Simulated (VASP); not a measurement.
# TiC (Fm-3m) in VASP: a series of runs

Runs on TiC. Level: LDA. Tasks: single point, relaxation of cell and atoms.

Everything below comes from runs of VASP 6.6.1. Logs are shortened: lines on timing, memory, paths and dates and some standing lists are left out, and cuts for length are marked.

## 1. The cell of the first run

The structure is cubic, space group Fm-3m (No. 225). Conventional cell: a = 4.261 Å, b = 4.261 Å, c = 4.261 Å, α = 90.00°, β = 90.00°, γ = 90.00°. Ti (site symmetry m-3m) has 6 C at 2.13 Å within 2.8 Å. C (site symmetry m-3m) has 6 Ti at 2.13 Å within 2.8 Å.

## 2. Single point, LDA

The input, INCAR:

```
PREC = Accurate
ENCUT = 600
EDIFF = 1E-6
ISMEAR = 0
SIGMA = 0.1
LREAL = False
LASPH = True
NELM = 120
ALGO = Normal
ISIF = 2
LWAVE = False
LCHARG = False
GGA = CA
NBANDS = 15
GGA_COMPAT = False
```

The input, KPOINTS:

```
regular mesh
0
Gamma
  16 16 16
```

The input, POSCAR:

```
TiC
1.0
    0.0000000000      2.1303901157      2.1303901157
    2.1303901157      0.0000000000      2.1303901157
    2.1303901157      2.1303901157      0.0000000000
Ti C
1 1
Direct
    0.0000000000      0.0000000000      0.0000000000
    0.5000000000      0.5000000000      0.5000000000
```

Potentials or basis: VASP PAW LDA potentials, release 64 (Ti_sv, C).

Launch:

```
> cat potpaw_LDA.64/Ti_sv/POTCAR potpaw_LDA.64/C/POTCAR > POTCAR
> mpirun -np 1 vasp_std > vasp.out
```

OUTCAR:

```text
PREC = Accurate
   ENCUT = 600
   EDIFF = 1E-6
   ISMEAR = 0
   LREAL = False
   LASPH = True
   NELM = 120
   ISIF = 2
   GGA = CA

 ion  position               nearest neighbor table
   1  0.000  0.000  0.000-   2 2.13   2 2.13   2 2.13   2 2.13   2 2.13   2 2.13
   2  0.500  0.500  0.500-   1 2.13   1 2.13   1 2.13   1 2.13   1 2.13   1 2.13

  LATTYP: Found a face centered cubic cell.
 ALAT       =     4.2607802314

  Lattice vectors:

 A1 = (   0.0000000000,   2.1303901157,   2.1303901157)
 A2 = (   2.1303901157,   0.0000000000,   2.1303901157)
 A3 = (   2.1303901157,   2.1303901157,   0.0000000000)

Analysis of symmetry for initial positions (statically):
=====================================================================
 Subroutine PRICEL returns:
 Original cell was already a primitive cell.

 Routine SETGRP: Setting up the symmetry group for a
 face centered cubic supercell.

 Subroutine GETGRP returns: Found 48 space group operations
 (whereof 48 operations were pure point group operations)
 out of a pool of 48 trial point group operations.

The static configuration has the point symmetry O_h .

Analysis of symmetry for dynamics (positions and initial velocities):
=====================================================================
 Subroutine PRICEL returns:
 Original cell was already a primitive cell.

 Routine SETGRP: Setting up the symmetry group for a
 face centered cubic supercell.

 Subroutine GETGRP returns: Found 48 space group operations
 (whereof 48 operations were pure point group operations)
 out of a pool of 48 trial point group operations.

The dynamic configuration has the point symmetry O_h .

 Subroutine INISYM returns: Found 48 space group operations
 (whereof 48 operations are pure point group operations),
 and found     1 'primitive' translations

----------------------------------------------------------------------------------------

                                     Primitive cell

  volume of cell :      19.3378

  direct lattice vectors                    reciprocal lattice vectors
     0.000000000  2.130390116  2.130390116    -0.234698798  0.234698798  0.234698798
     2.130390116  0.000000000  2.130390116     0.234698798 -0.234698798  0.234698798
     2.130390116  2.130390116  0.000000000     0.234698798  0.234698798 -0.234698798

  length of vectors
     3.012826595  3.012826595  3.012826595     0.406510243  0.406510243  0.406510243

  position of ions in fractional coordinates (direct lattice)
     0.000000000  0.000000000  0.000000000
     0.500000000  0.500000000  0.500000000

  ion indices of the primitive-cell ions
   primitive index   ion index
                 1           1
[... 80 lines left out ...]
   ISYM   =      2    0-nonsym 1-usesym 2-fastsym
   POTIM  = 0.5000    time-step for ionic-motion
   TEBEG  =    0.0;   TEEND  =   0.0 temperature during run
   PSTRESS=    0.0 pullay stress
   NELECT =      16.0000    total number of electrons
   NUPDOWN=      -1.0000    fix difference up-down
   EMIN   =  10.00;   EMAX   =-10.00  energy-range for DOS
   EFERMI =   0.00;   METHOD = LEGACY
   ISMEAR =     0;   SIGMA  =   0.10  broadening in eV -4-tet -1-fermi 0-gaus
   EFERMI_NEDOS =   21; number of points for ismear=-14 and -15
   IALGO  =     38    algorithm
   IMIX   =      4    mixing-type and parameters
     AMIX     =   0.40;   BMIX     =  1.00
     AMIX_MAG =   1.60;   BMIX_MAG =  1.00
  volume/ion in A,a.u.               =       9.67        65.25
  Fermi-wavevector in a.u.,A,eV,Ry     =   1.536900  2.904320 32.137811  2.362062
  Thomas-Fermi vector in A             =   2.643484
   LORBIT       =      0    0 simple, 1 ext, 2 COOP (PROOUT), +10 PAW based schemes
   GGA     = CA    functional components
   LHFCALC =     F    Hartree Fock is set to
   AEXX    =    0.0000 exact exchange contribution
   IVDW    =     0    specifies the selected vdW correction
   LEPSILON=     F    determine dielectric tensor
   LRPA    =     F    only Hartree local field effects (RPA)
 non-spin polarized calculation
 Gauss-broadening in eV      SIGMA  =   0.10
  energy-cutoff  :      600.00
  volume of cell :       19.34
 maximum number of plane-waves:       660
   NGX = 13   NGY = 13   NGZ = 13

 number of electron      16.0000003 magnetization

 Free energy of the ion-electron system (eV)
  ---------------------------------------------------
  ext. energy  EPLUGINS =         0.00000000
  ---------------------------------------------------
  free energy    TOTEN  =       -20.53986050 eV

  energy without entropy =      -20.53802339  energy(sigma->0) =      -20.53894194

 E-fermi :   9.8116     XC(G=0): -13.2319

 val. band max:        9.7950289881   @ k =   0.1250   0.0625   0.0000
 cond. band min:       9.8640272337   @ k =   0.5000   0.5000   0.0000
 fundamental gap:      0.0689982456
 Fermi energy:         9.8115904305

 k-point     1 :       0.0000    0.0000    0.0000
  band No.  band energies     occupation
      1     -45.9113      2.00000
      2     -22.2878      2.00000
      3     -22.2878      2.00000
      4     -22.2878      2.00000
      5      -2.6062      2.00000
      6      10.4744      0.00000
      7      10.4744      0.00000
      8      10.4744      0.00000
      9      11.5787      0.00000
     10      11.5787      0.00000
     11      11.5787      0.00000
     12      11.6459      0.00000
     13      11.6459      0.00000
     14      21.1763      0.00000
[... 401 lines left out ...]
      2     -22.3462      2.00000
      3     -22.3038      2.00000
      4     -22.2890      2.00000
      5      -2.3561      2.00000
      6       9.5793      1.99898
      7       9.7395      1.69228
      8       9.7879      1.26188
      9      10.5933      0.00000
     10      11.2496      0.00000
     11      12.1832      0.00000
     12      12.8193      0.00000
     13      13.7174      0.00000
     14      21.5499      0.00000
     15      24.2152      0.00000

 [... further k-points ...]
[... 5 lines left out ...]
  --------------------------------------------------------------------------------------
  -------------------------------------------------------------------------------------
  Total        0.0707287      0.0707287      0.0707287     -0.0000000     -0.0000000      0.0000000
  in kB        5.8600173      5.8600173      5.8600173     -0.0000000     -0.0000000      0.0000000
  external PRESSURE =       5.8600173 kB  Pullay stress =       0.0000000 kB

 VOLUME and BASIS-vectors are now :
 -----------------------------------------------------------------------------
  energy-cutoff  :      600.00
  volume of cell :       19.34
      direct lattice vectors                 reciprocal lattice vectors
     0.000000000  2.130390116  2.130390116    -0.234698798  0.234698798  0.234698798
     2.130390116  0.000000000  2.130390116     0.234698798 -0.234698798  0.234698798
     2.130390116  2.130390116  0.000000000     0.234698798  0.234698798 -0.234698798

 POSITION                                       TOTAL-FORCE (eV/Angst)
 -----------------------------------------------------------------------------------
      0.00000      0.00000      0.00000         0.000000      0.000000      0.000000
      2.13039      2.13039      2.13039        -0.000000     -0.000000     -0.000000
 -----------------------------------------------------------------------------------
    total drift:                                0.000000     -0.000000     -0.000000

  FREE ENERGIE OF THE ION-ELECTRON SYSTEM (eV)
  ---------------------------------------------------
  free  energy   TOTEN  =       -20.5398605040 eV

  energy  without entropy=      -20.5380233855  energy(sigma->0) =      -20.53894194
```

OSZICAR:

```text
N       E                     dE             d eps       ncg     rms          rms(c)
DAV:   1     0.123204533111E+03    0.12320E+03   -0.88208E+03  4358   0.141E+03
DAV:   2    -0.180604114548E+02   -0.14126E+03   -0.13221E+03  4665   0.353E+02
DAV:   3    -0.257087698309E+02   -0.76484E+01   -0.75236E+01  5633   0.792E+01
DAV:   4    -0.259692790326E+02   -0.26051E+00   -0.26031E+00  5435   0.133E+01
DAV:   5    -0.259761265557E+02   -0.68475E-02   -0.68465E-02  5676   0.184E+00    0.190E+01
DAV:   6    -0.211505046534E+02    0.48256E+01   -0.11503E+01  6262   0.566E+01    0.679E+00
DAV:   7    -0.205790575659E+02    0.57145E+00   -0.20206E+00  5117   0.205E+01    0.526E+00
DAV:   8    -0.205494275612E+02    0.29630E-01   -0.11606E-01  4951   0.374E+00    0.318E+00
DAV:   9    -0.205430870956E+02    0.63405E-02   -0.77550E-02  5726   0.326E+00    0.775E-01
DAV:  10    -0.205412584442E+02    0.18287E-02   -0.10075E-02  5792   0.143E+00    0.562E-01
DAV:  11    -0.205398995832E+02    0.13589E-02   -0.26285E-03  4966   0.727E-01    0.115E-01
DAV:  12    -0.205398704006E+02    0.29183E-04   -0.26850E-04  4952   0.180E-01    0.451E-02
DAV:  13    -0.205398607263E+02    0.96744E-05   -0.20123E-05  5449   0.399E-02    0.651E-03
DAV:  14    -0.205398605040E+02    0.22227E-06   -0.46044E-07  3515   0.611E-03
   1 F= -.20539861E+02 E0= -.20538942E+02  d E =-.183712E-02
```

stdout:

```text
POSCAR found type information on POSCAR TiC
 POSCAR found :  2 types and       2 ions
 scaLAPACK will be used
 LDA part: xc-table for (Slater(with rela. corr.)+CA(PZ))
 , standard interpolation
 POSCAR, INCAR and KPOINTS ok, starting setup
 FFT: planning ... GRIDC
 FFT: planning ... GRID_SOFT
 FFT: planning ... GRID
 WAVECAR not read
 entering main loop
```

It took 42 s on 1 thread of Intel Xeon Platinum 8259CL at 2.50GHz (Skylake/Cascade Lake), shared host; peak memory 0.16 GiB.

What came out:

```
Free energy            : -20.5399 eV
Pressure               : 0.6 GPa
Band gap on the k mesh : zero (bands 8 and 9 overlap by 1.07 eV)
```

Levels at points of the mesh, in eV from the Fermi level:
```tsv
k point	band 5	band 6	band 7	band 8	band 9	band 10	band 11	band 12
(0.00, 0.00, 0.00)	-12.42	0.66	0.66	0.66	1.77	1.77	1.77	1.83
(0.50, 0.00, 0.00)	-8.64	-6.03	-3.04	-3.04	3.09	3.09	4.37	8.57
(0.50, 0.50, 0.00)	-10.11	-3.38	-1.81	0.05	0.05	2.92	3.73	3.73
```

## 3. Relaxation of cell and atoms, LDA

This run uses another cell than the first one, of 9.94 Å³/atom.

The input, INCAR:

```
PREC = Accurate
ENCUT = 600
EDIFF = 1E-7
ISMEAR = 0
SIGMA = 0.1
LREAL = F
LASPH = T
NELM = 120
ALGO = Normal
ISIF = 3
LWAVE = F
LCHARG = F
GGA = CA
IBRION = 2
NSW = 100
EDIFFG = -0.002
GGA_COMPAT = F
NELMIN = 4
```

KPOINTS is that of step 2.

The input, POSCAR:

```
TiC
1.0
    0.0000000000      2.1500000000      2.1500000000
    2.1500000000      0.0000000000      2.1500000000
    2.1500000000      2.1500000000      0.0000000000
Ti C
1 1
Direct
    0.0000000000      0.0000000000      0.0000000000
    0.5000000000      0.5000000000      0.5000000000
```

Potentials or basis: VASP PAW LDA potentials, release 64 (Ti_sv, C).

Launch:

```
> cat potpaw_LDA.64/Ti_sv/POTCAR potpaw_LDA.64/C/POTCAR > POTCAR
> mpirun -np 1 vasp_std > vasp.out
```

Run time: 2.2 min. Hardware: 1 thread of Intel Xeon Platinum 8259CL at 2.50GHz (Skylake/Cascade Lake), shared host; peak memory 0.17 GiB.

The run converged. Its results:

* Free energy: -20.5407 eV
* Relaxed volume: 9.69 Å³/atom
* Relaxed cell: a = 3.015 Å, b = 3.015 Å, c = 3.015 Å, α = 60.00°, β = 60.00°, γ = 60.00°
* Space group after relaxing (to 0.1 Å): Fm-3m (No. 225)
* Energy gained by relaxing: 5.4 meV/atom
* Ionic steps: 6
* Pressure after relaxing: 0.0 GPa
* Band gap on the k mesh: zero (bands 8 and 9 overlap by 1.07 eV)

Step by step:
| step | energy change (eV) | largest force (eV/Å) | pressure (GPa) | volume (Å³) |
| --- | --- | --- | --- | --- |
| 1 | 0.0000 | 0.0000 | -6.76 | 19.88 |
| 2 | 0.0115 | 0.0000 | 10.75 | 18.69 |
| 3 | -0.0108 | 0.0000 | -0.07 | 19.38 |
| 4 | -0.0108 | 0.0000 | 0.07 | 19.37 |
| 5 | -0.0108 | 0.0000 | -0.09 | 19.38 |
| 6 | -0.0108 | 0.0000 | -0.02 | 19.38 |

Final structure:
```xyz
2
Lattice="0.0000 2.1319 2.1319 2.1319 0.0000 2.1319 2.1319 2.1319 0.0000" Properties=species:S:1:pos:R:3 pbc="T T T"
Ti    2.1319    2.1319    0.0000
C     2.1319    2.1319    2.1319
```

Levels at points of the mesh, in eV from the Fermi level:
```tsv
k point	band 5	band 6	band 7	band 8	band 9	band 10	band 11	band 12
(0.00, 0.00, 0.00)	-12.41	0.66	0.66	0.66	1.76	1.76	1.76	1.83
(0.50, 0.00, 0.00)	-8.64	-6.02	-3.03	-3.03	3.08	3.08	4.36	8.56
(0.50, 0.50, 0.00)	-10.10	-3.38	-1.80	0.05	0.05	2.91	3.72	3.72
```

The gap in the log of VASP goes by the Fermi energy; the results here count the filled bands.